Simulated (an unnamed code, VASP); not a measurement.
**One calculation of Cs2VH6, two programs**

```
CELL_PARAMETERS angstrom
0.00000 4.55842 4.55842
4.55842 0.00000 4.55842
4.55842 4.55842 0.00000
ATOMIC_POSITIONS crystal
Cs 0.75000 0.75000 0.75000
Cs 0.25000 0.25000 0.25000
V 0.00000 0.00000 0.00000
H 0.80722 0.80722 0.19278
H 0.19278 0.80722 0.19278
H 0.80722 0.19278 0.19278
H 0.19278 0.19278 0.80722
H 0.80722 0.19278 0.80722
H 0.19278 0.80722 0.80722
```

Change from the starting cell: species swapped into the Na2H6Pt type (Fm-3m, No. 225).

Alike in both runs: functional PBE; k mesh 4 × 4 × 4; occupations gaussian, width 0.1 eV; collinear spin.

The unnamed code relaxed the structure, and its values are those at the end. VASP's run is a single point on that final structure, the one shown.

|  | VASP | unnamed code |
| --- | --- | --- |
| version | VASP 6.6.1 | unnamed code |
| potentials or method | VASP PAW PBE potentials, release 64 (Cs_sv, V_sv, H) | scalar-relativistic, plane waves, PAW |
| plane-wave cutoff (eV) | 520 | 420 |
| valence electrons in the cell | 37 | 37 |

```csv
,VASP,unnamed code,unnamed code less VASP
gap on the k mesh at the Fermi level (eV),none,none,-
pressure (GPa),0.3,0.3,+0.03
rms of the force components (eV/Å),0.004,0.001,-0.0029
net moment per atom (μB),0.11,0.11,0.000
size of the moment on the site where the two differ most (μB),0.96,0.68,-0.274
```

Site moments also hang on the region over which each program counts them. A gap of «none» marks a metal or a gap that the smearing closes.

Spin-orbit coupling is off throughout.

How long it took:

- unnamed code: 34 s of wall time on 1 thread of an Arm Neoverse V1, started by `dft run input.yaml --threads 1 --pin off --max-ram 2048MiB --backend cpu --events-out ev --progress --plain --runs-dir out`.

Each time is that of a single run on a shared host, so it is rough. The unnamed code's time covers its whole relaxation, of 5 steps. The unnamed code was a development build.
